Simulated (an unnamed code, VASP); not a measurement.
One calculation of MoS, two programs

```xyz
2
Lattice="0.0000 2.7373 2.7373 2.7373 0.0000 2.7373 2.7373 2.7373 0.0000" Properties=species:S:1:pos:R:3 pbc="T T T"
Mo    0.0000    0.0000    0.0000
S     2.7373    2.7373    2.7373
```

Alike in both runs: task relaxation of cell and atoms; functional PBE; k mesh 14 × 14 × 14; occupations gaussian, width 0.1 eV; no spin polarisation; Hubbard terms Mo d U = 4.38 eV.

```csv
,VASP,unnamed code
version,VASP 6.6.1,unnamed code
potentials or method,"VASP PAW PBE potentials, release 64 (Mo_sv, S), cutoff 600 eV","scalar-relativistic, plane waves, PAW"
valence electrons in the cell,20,20
```

```csv
,VASP,unnamed code,unnamed code less VASP
"gap on the k mesh at the Fermi level, each at its own relaxed structure (eV)",none,none,-
relaxed volume (Å³/atom),15.74,15.76,+0.023
relaxed cell length with the largest relative difference (Å),3.544,3.546,+0.0017
```

The programs project onto different local orbitals, so the same U acts differently, and such runs can settle in different states. A gap of «none» marks a metal or a gap that the smearing closes. The unnamed code's warnings: filled band counts differ across k points.

Noted on VASP's run: the volume moved by over 15 %.

Run times:

|  | VASP | unnamed code |
| --- | --- | --- |
| wall time | not given | 42 s |
| run on | 1 core | 1 thread |
| processor | Intel Xeon 6975P-C (Granite Rapids) | Intel Xeon Platinum 8259CL (Skylake/Cascade Lake) |
| launch command | `mpirun -np 1 vasp_std > vasp.out` | `dft run input.yaml --threads 1 --pin off --max-ram 2560MiB --backend cpu --events-out ev --progress --plain --runs-dir out` |

Each time is that of a single run on a host shared with other jobs, which can slow it. The unnamed code's time covers its whole relaxation, of 6 steps. The unnamed code was a development build.
